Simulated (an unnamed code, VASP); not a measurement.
**One calculation of NaH, two programs**

```
Na H
1.0
     0.00000    2.41873    2.41873
     2.41873    0.00000    2.41873
     2.41873    2.41873    0.00000
Na H
1 1
Direct
  0.00000 0.00000 0.00000
  0.50000 0.50000 0.50000
```

Alike in both runs: functional PBE; k mesh 8 × 8 × 8; occupations gaussian, width 0.02 eV; no spin polarisation.

The unnamed code relaxed the structure, and its values are those at the end. VASP's run is a single point on that final structure, the one shown.

|  | VASP | unnamed code |
| --- | --- | --- |
| version | VASP 6.6.1 | unnamed code |
| potentials or method | VASP PAW PBE potentials, release 64 (Na_pv, H) | scalar-relativistic, plane waves, PAW |
| plane-wave cutoff (eV) | 500 | 420 |
| valence electrons in the cell | 8 | 10 |

```csv
,VASP,unnamed code,unnamed code less VASP
gap on the k mesh at the Fermi level (eV),3.76,3.76,+0.002
least direct gap on the mesh (eV),4.61,4.61,+0.005
pressure (GPa),-0.1,-0.1,+0.07
```

VASP's potentials hold 8 valence electrons a cell and the unnamed code's 10, so a difference there can come from the potentials and not from the codes.
